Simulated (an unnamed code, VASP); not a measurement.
# Two plane-wave programs on B2F

File INCAR:

```
ALGO = Normal
EDIFF = 1E-7
ENCUT = 520
GGA = PE
ISIF = 2
ISMEAR = 0
ISPIN = 2
LASPH = True
LCHARG = True
LELF = True
LORBIT = 11
LREAL = False
LVHAR = True
LWAVE = False
MAGMOM = 0 0 1
NBANDS = 18
NELM = 150
PREC = Accurate
SIGMA = 0.1
```

The input KPOINTS:

```
k-points
0
Gamma
  6 6 6
```

POSCAR

```
B2F
1.0
    3.0423988500      0.0000000000      0.0000000000
   -1.5211994200      2.6347946900      0.0000000000
    0.0000000000      0.0000000000      3.5481789300
B F
2 1
Direct
    0.3333333300      0.6666666700      0.5000000000
    0.6666666700      0.3333333300      0.5000000000
    0.0000000000      0.0000000000      0.0000000000
```

Input for the unnamed code:

```yaml
crystal:
  lattice:
    - [3.04239885, 0.0, 0.0]
    - [-1.52119942, 2.63479469, 0.0]
    - [0.0, 0.0, 3.54817893]
  atoms:
    - { symbol: B, position: [0.33333333, 0.66666667, 0.5] }
    - { symbol: B, position: [0.66666667, 0.33333333, 0.5] }
    - { symbol: F, position: [0.0, 0.0, 0.0], spin: 1.0 }
basis:
  ecutwfc: 420
kpoints:
  mp_grid: { grid: [6, 6, 6] }
hamiltonian:
  xc: pbe
scf:
  occupations: { method: gaussian, width: 0.1 }
  lower_state_search: "off"
output:
  forces: true
  stress: true
  eigenvalues: true
  populations: true
magnetization:
  spin_polarized: true
```

Alike in both runs: task single point; functional PBE; k mesh 6 × 6 × 6; occupations gaussian, width 0.1 eV; collinear spin.

|  | VASP | unnamed code |
| --- | --- | --- |
| version | VASP 6.6.1 | unnamed code |
| potentials or method | VASP PAW PBE potentials, release 64 (B, F) | scalar-relativistic, plane waves, PAW |
| plane-wave cutoff (eV) | 520 | 420 |
| valence electrons in the cell | 13 | 13 |

```csv
,VASP,unnamed code,unnamed code less VASP
gap on the k mesh at the Fermi level (eV),none,none,-
pressure (GPa),-2.1,-1.9,+0.20
"traceless stress, the component that is largest in VASP (GPa)",15.54,15.55,+0.007
net moment per atom (μB),0.00,0.00,0.000
```

A gap of «none» marks a metal or a gap that the smearing closes. The unnamed code's warnings: seeded moment not kept.

The k mesh is coarse, so the values compare programs but aren't converged.

How long it took:

|  | unnamed code | VASP |
| --- | --- | --- |
| wall time | 1.9 s | not given |
| run on | 1 thread | 1 core |
| processor | AMD EPYC 7R13 (Zen 3) | Intel Xeon Platinum 8559C (Emerald Rapids) |
| launch command | `dft run input.yaml --threads 1 --pin off --max-ram 2560MiB --backend cpu --events-out ev --progress --plain --runs-dir out` | `mpirun -np 1 vasp_std > vasp.out` |

Each run was timed once on a host shared with other jobs, which can slow it. A time includes anything else that the run computed. The unnamed code was a development build. These times show the scale of the cost.
